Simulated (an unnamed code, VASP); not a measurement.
# Two plane-wave programs on BaTiO3

```
Ba Ti O
1.0
     4.01925    0.00000    0.00000
     0.00000    4.01925    0.00000
     0.00000    0.00000    4.01925
Ba Ti O
1 1 3
Cartesian
  2.0096 2.0096 2.0096
  0.0000 0.0000 0.0000
  2.0096 0.0000 0.0000
  0.0000 2.0096 0.0000
  0.0000 0.0000 2.0096
```

Alike in both runs: functional PBE; k mesh 8 × 8 × 8; occupations gaussian, width 0.02 eV; no spin polarisation.

The unnamed code relaxed the structure, and its values are those at the end. VASP's run is a single point on that final structure, the one shown.

|  | VASP | unnamed code |
| --- | --- | --- |
| version | VASP 6.6.1 | unnamed code |
| potentials or method | VASP PAW PBE potentials, release 64 (Ba_sv, Ti_sv, O_h) | scalar-relativistic, plane waves, PAW |
| plane-wave cutoff (eV) | 1340 | 420 |
| valence electrons in the cell | 40 | 40 |

```tsv
	VASP	unnamed code	unnamed code less VASP
gap on the k mesh at the Fermi level (eV)	1.72	1.78	+0.060
least direct gap on the mesh (eV)	1.88	1.90	+0.024
pressure (GPa)	1.6	0.0	-1.55
```

Spin-orbit coupling is off throughout.

Cost of the runs:

- unnamed code: 28 s of wall time on 1 thread of an Intel Xeon Platinum 8375C (Ice Lake), started by `dft run input.yaml --threads 1 --pin off --max-ram 2560MiB --backend cpu --events-out ev --progress --plain --runs-dir out`.

Each time is that of a single run on a host shared with other jobs, which can slow it. The unnamed code's time covers its whole relaxation, of 6 steps. The unnamed code was a development build.
